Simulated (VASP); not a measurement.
Crystal: GaPt3.

```
Ga Pt
1.0
     3.94247    0.00000    0.00000
     0.00000    3.94247    0.00000
     0.00000    0.00000    3.94247
Ga Pt
1 3
Direct
  0.00000 0.00000 0.00000
  0.00000 0.50000 0.50000
  0.50000 0.50000 0.00000
  0.50000 0.00000 0.50000
```

```yaml
Program: VASP 6.6.1
Task: relaxation of cell and atoms
Functional: LDA
Potentials_or_basis: VASP PAW LDA potentials, release 64 (Ga_d, Pt)
Cutoff: 600 eV
k_mesh: 12 × 12 × 12
Occupations: gaussian, width 0.1 eV
Spin: no spin polarisation
```

At the start: pressure -13.0 GPa; volume 15.32 Å³/atom.

Task: Where does the relaxation end?

Result: Over 7 steps the energy falls by 36.4 meV/atom and the volume is 14.47 Å³/atom (-5.5 %); space group Pm-3m (No. 221, to 0.1 Å) before and after.

The path:
| step | energy change (eV) | largest force (eV/Å) | pressure (GPa) | volume (Å³) |
| --- | --- | --- | --- | --- |
| 1 | 0.0000 | 0.0000 | -12.99 | 61.28 |
| 2 | 0.7627 | 0.0000 | 47.66 | 50.91 |
| 3 | -0.1454 | 0.0000 | -0.68 | 58.03 |
| 4 | -0.1457 | 0.0000 | -0.12 | 57.91 |
| 5 | -0.1457 | 0.0000 | 0.12 | 57.85 |
| 6 | -0.1457 | 0.0000 | -0.21 | 57.93 |
| 7 | -0.1457 | 0.0000 | -0.04 | 57.89 |

Final structure:
```cif
data_structure
_symmetry_space_group_name_H-M 'P 1'
_symmetry_Int_Tables_number 1
_cell_length_a 3.8684
_cell_length_b 3.8684
_cell_length_c 3.8684
_cell_angle_alpha 90.000
_cell_angle_beta 90.000
_cell_angle_gamma 90.000
_cell_volume 57.89
loop_
_atom_site_label
_atom_site_type_symbol
_atom_site_fract_x
_atom_site_fract_y
_atom_site_fract_z
_atom_site_occupancy
Ga1 Ga 0.00000 0.00000 0.00000 1
Pt1 Pt 0.00000 0.50000 0.50000 1
Pt2 Pt 0.50000 0.50000 0.00000 1
Pt3 Pt 0.50000 0.00000 0.50000 1
```

Caveat: spin-orbit coupling is left out, which moves the levels of the heavy elements.

The LDA cell relaxation behind this (4 atoms in its input) took 3.7 min of wall time on one MPI rank of Intel Xeon Platinum 8559C (Emerald Rapids). Launch command: `mpirun -np 1 vasp_std > vasp.out`. The host was shared, so the time is rough.
